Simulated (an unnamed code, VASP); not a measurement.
**RbCl in VASP and in the unnamed code**

```
Rb Cl
1.0
     0.00000    3.19893    3.19893
     3.19893    0.00000    3.19893
     3.19893    3.19893    0.00000
Rb Cl
1 1
Cartesian
  0.0000 0.0000 0.0000
  3.1989 3.1989 3.1989
```

Alike in both runs: task single point; functional PBEsol; k mesh 6 × 6 × 6; occupations gaussian, width 0.02 eV; no spin polarisation.

```csv
,VASP,unnamed code
version,VASP 6.6.1,unnamed code
potentials or method,"VASP PAW PBE potentials, release 64 (Rb_sv, Cl), cutoff 500 eV","scalar-relativistic, plane waves, PAW"
valence electrons in the cell,16,16
```

The unnamed code gave:

- gap on the k mesh at the Fermi level (eV): 5.10
- least direct gap on the mesh (eV): 5.10
- pressure (GPa): 1.3

What did VASP give for the same quantities?

gap on the k mesh at the Fermi level (eV): 5.10; least direct gap on the mesh (eV): 5.10; pressure (GPa): 1.4.

VASP's potentials were made for PBE, not for PBEsol.

Time and hardware:

|  | VASP | unnamed code |
| --- | --- | --- |
| wall time | not given | 2.6 s |
| run on | 1 core | 1 thread |
| processor | Intel Xeon 8259CL | not recorded |
| launch command | `mpirun -np 1 vasp_std > vasp.out` | `dft run input.yaml --threads 1 --pin off --max-ram 1331MiB --backend cpu --events-out ev --progress --plain --runs-dir out` |

Each run was timed once on a shared host, so it is rough. A run may also have computed things that aren't shown. The unnamed code was a development build. These times show the scale of the cost.
